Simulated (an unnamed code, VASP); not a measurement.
Two plane-wave programs on O

```
O
1.0
     0.00000    1.52989    4.38304
     1.53514    0.00000    4.38304
     1.53514    1.52989    0.00000
O
2
Direct
  0.06751 0.06751 0.93249
  0.93249 0.93249 0.06751
```

Change from the starting cell: volume 10.294 Å^3 an atom, stretch along c over the lengths across it, relative to the relaxed cell 1.0621.

Alike in both runs: task single point; functional PBEsol; k mesh 22 × 22 × 22; occupations gaussian, width 0.15 eV; no spin polarisation.

|  | VASP | unnamed code |
| --- | --- | --- |
| version | VASP 6.6.1 | unnamed code |
| potentials or method | VASP PAW PBE potentials, release 64 (O) | scalar-relativistic, plane waves, PAW |
| plane-wave cutoff (eV) | 600 | 520 |
| valence electrons in the cell | 12 | 12 |

|  | VASP | unnamed code | unnamed code less VASP |
| --- | --- | --- | --- |
| gap on the k mesh at the Fermi level (eV) | none | none | - |
| pressure (GPa) | 22.3 | 17.2 | -5.11 |
| traceless stress, the component that is largest in VASP (GPa) | 7.01 | -3.71 | -10.722 |
| rms of the force components (eV/Å) | 1.876 | 0.840 | -1.0355 |

VASP's potentials were made for PBE, not for PBEsol. Atom by atom the forces differ by 1.036 eV/Å (rms over components). A gap of «none» marks a metal or a gap that the smearing closes. With one functional, cell and mesh, what is left measures potentials, basis and numerics.

Noted on VASP's run: the standard files for N, O and F lose accuracy on very short bonds; spin is off for a triplet molecule.

How long it took:

- unnamed code: 19 s of wall time on 1 thread of an Arm Neoverse V2, started by `dft run input.yaml --threads 1 --pin off --max-ram 2048MiB --backend cpu --events-out ev --progress --plain --runs-dir out`.

Each time is that of a single run on a shared host, so it is rough. A time includes anything else that the run computed. The unnamed code was a development build.
